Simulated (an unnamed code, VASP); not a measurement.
## One calculation of RbIr, two programs

```
Rb Ir
1.0
     2.24497   -5.91481    0.00000
     2.24497    5.91481    0.00000
     0.00000    0.00000    4.47085
Rb Ir
2 2
Direct
  0.35440 0.64560 0.75000
  0.64560 0.35440 0.25000
  0.07760 0.92240 0.75000
  0.92240 0.07760 0.25000
```

Alike in both runs: task relaxation of cell and atoms; functional PBE; k mesh 4 × 4 × 4; occupations gaussian, width 0.1 eV; no spin polarisation.

|  | VASP | unnamed code |
| --- | --- | --- |
| version | VASP 6.6.1 | unnamed code |
| potentials or method | VASP PAW PBE potentials, release 64 (Rb_sv, Ir), cutoff 500 eV | scalar-relativistic, plane waves, PAW |
| valence electrons in the cell | 36 | 52 |

```csv
,VASP,unnamed code,unnamed code less VASP
relaxed volume (Å³/atom),34.74,34.84,+0.100
relaxed cell length with the largest relative difference (Å),6.345,6.360,+0.0146
```

VASP's potentials hold 36 valence electrons a cell and the unnamed code's 52, so a difference there can come from the potentials and not from the codes.

Neither program's run includes spin-orbit coupling. Noted on VASP's run: the volume moved by over 15 %.

Run times:

|  | VASP | unnamed code |
| --- | --- | --- |
| wall time | not given | 27 s |
| run on | 1 core | 1 thread |
| processor | Intel Xeon Platinum 8488C (Sapphire Rapids) | Intel Xeon 6975P-C (Granite Rapids) |
| launch command | `mpirun -np 1 vasp_std > vasp.out` | `dft run input.yaml --threads 1 --pin off --max-ram 2560MiB --backend cpu --events-out ev --progress --plain --runs-dir out` |

Each time is that of a single run on a shared host, so it is rough. The unnamed code's time covers its whole relaxation, of 11 steps. The unnamed code was a development build. These times show the scale of the cost.
